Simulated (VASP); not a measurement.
Here is a VASP 6.6.1 calculation.

INCAR

```
SYSTEM = CSO
PREC = Accurate ; ENCUT = 520
EDIFF = 1E-6 ; ISMEAR = -1
SIGMA = 0.02 ; LREAL = .FALSE.
LASPH = .TRUE. ; NELM = 120
ALGO = Normal ; ISIF = 2
LWAVE = .FALSE. ; LCHARG = .FALSE.
GGA = PE ; NBANDS = 82
GGA_COMPAT = .FALSE.
```

Contents of KPOINTS:

```
Automatic mesh
0
G
  1 1 1
  0 0 0
```

POSCAR

```
CSO
1.0
    9.5214660000      0.0000000000      0.0000000000
    0.0000000000      9.5214660000      0.0000000000
    0.0000000000      0.0000000000      9.5214660000
O C S
8 8 8
Direct
    0.6538173848      0.5886803566      0.2249023417
    0.7521005694      0.0553906300      0.4249135585
    0.6991780467      0.8534610112      0.6510447026
    0.0289031122      0.2937992952      0.1609205977
    0.1569191131      0.9132207162      0.2245872642
    0.2624595834      0.3327008677      0.6704009656
    0.2646336184      0.5904132830      0.4880235880
    0.4971818415      0.1148562627      0.9415356837
    0.5713615949      0.4972973700      0.2095160556
    0.7231659494      0.1467421088      0.4974654113
    0.7935017570      0.8076172304      0.7129259297
    0.0152497525      0.2678684144      0.0455602110
    0.1611831623      0.9809833906      0.3252755406
    0.3475725272      0.4074582633      0.7254975232
    0.1448621462      0.5705003830      0.4706103031
    0.4984106439      0.0123615418      1.0100230364
    0.4640041775      0.3732198382      0.1873976129
    0.6801893742      0.2778668747      0.5872625077
    0.9244689841      0.7416715031      0.7870531702
   -0.0235152864      0.2408767725     -0.1142996257
    0.1475087975      1.0713686317      0.4662307254
    0.4762816986      0.4866162417      0.8015257314
   -0.0136638623      0.5376693043      0.4811023849
    0.4741601766     -0.1309252168      1.0981082115
```

Potentials or basis: VASP PAW PBE potentials, release 64 (O, C, S).

The run is started by

```sh
$ cat potpaw_PBE.64/O/POTCAR potpaw_PBE.64/C/POTCAR potpaw_PBE.64/S/POTCAR > POTCAR
$ mpirun -np 1 vasp_gam > vasp.out
```

(1) Estimate the largest force.

(2) Predict the pressure.

Results:

(1) 5.560 eV/Å.

(2) 0.1 GPa.

Caveat: the k points lie up to 0.66 Å⁻¹ apart.

The PBE single point behind this (24 atoms in its input) took 2.2 min of wall time on one MPI rank of Intel Xeon (Emerald Rapids). The host was shared, so the time is rough.
